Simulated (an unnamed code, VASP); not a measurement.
## Nb2SiO in VASP and in the unnamed code

```
Nb Si O
1.0
     3.18336    0.00000    0.00000
    -1.59168    2.75687    0.00000
     0.00000    0.00000   12.62595
Nb Si O
4 2 2
Direct
  0.66667 0.33333 0.89352
  0.33333 0.66667 0.10648
  0.66667 0.33333 0.60648
  0.33333 0.66667 0.39352
  0.33333 0.66667 0.75000
  0.66667 0.33333 0.25000
  0.00000 0.00000 0.00000
  0.00000 0.00000 0.50000
```

Alike in both runs: functional PBE; k mesh 4 × 4 × 1; occupations gaussian, width 0.15 eV; no spin polarisation.

The unnamed code relaxed the structure, and its values are those at the end. VASP's run is a single point on that final structure, the one shown.

|  | VASP | unnamed code |
| --- | --- | --- |
| version | VASP 6.6.1 | unnamed code |
| potentials or method | VASP PAW PBE potentials, release 64 (Nb_sv, Si, O) | scalar-relativistic, plane waves, PAW |
| plane-wave cutoff (eV) | 600 | 420 |
| valence electrons in the cell | 72 | 72 |

```csv
,VASP,unnamed code,unnamed code less VASP
gap on the k mesh at the Fermi level (eV),none,none,-
pressure (GPa),-0.6,-0.3,+0.33
rms of the force components (eV/Å),0.019,0.019,+0.0002
```

A gap of «none» marks a metal or a gap that the smearing closes.

The k mesh is coarse, so the values compare programs but aren't converged.

Run times:

|  | VASP | unnamed code |
| --- | --- | --- |
| wall time | not given | 14 s |
| run on | 1 core | 1 thread |
| processor | Intel Xeon 8481C | Arm Neoverse V1 |
| launch command | `mpirun -np 1 vasp_std > vasp.out` | `dft run input.yaml --threads 1 --pin off --max-ram 2560MiB --backend cpu --events-out ev --progress --plain --runs-dir out` |

Each run was timed once on a shared host, so it is rough. The unnamed code's time covers its whole relaxation, of 7 steps. The unnamed code was a development build. These times show the scale of the cost.
